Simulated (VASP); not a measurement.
A run of VASP 6.6.1:

The input INCAR:

```
  PREC = Accurate
  ENCUT = 500
  EDIFF = 1E-6
  ISMEAR = -1
  SIGMA = 0.1
  LREAL = False
  LASPH = True
  NELM = 120
  ALGO = Normal
  ISIF = 2
  LWAVE = False
  LCHARG = True
  GGA = PS
  LELF = True
  LVHAR = True
  NBANDS = 48
  GGA_COMPAT = False
```

File KPOINTS:

```
regular mesh
0
Gamma
  8 8 6
```

The input POSCAR:

```
V2In
1.0
    2.2306899343      3.8636683022      0.0000000000
   -2.2306899343      3.8636683022      0.0000000000
    0.0000000000      0.0000000000      5.2492506519
V In
4 2
Direct
    0.0000000000      0.0000000000      0.0000000000
    0.0000000000      0.0000000000      0.5000000000
    0.3333333333      0.3333333333      0.7500000000
    0.6666666667      0.6666666667      0.2500000000
    0.3333333333      0.3333333333      0.2500000000
    0.6666666667      0.6666666667      0.7500000000
```

Potentials or basis: VASP PAW PBE potentials, release 64 (V_sv, In_d).

Command:

```bash
$ cat potpaw_PBE.64/V_sv/POTCAR potpaw_PBE.64/In_d/POTCAR > POTCAR
$ mpirun -np 1 vasp_std > vasp.out
```

Hardware: 1 thread of Intel Xeon 8481C, with other jobs on the host.

How long does it take, and how much memory?

It took 5.9 min on 1 thread of Intel Xeon 8481C (shared host), peak memory 0.29 GiB. Counts: scf iterations 16, k points 40.
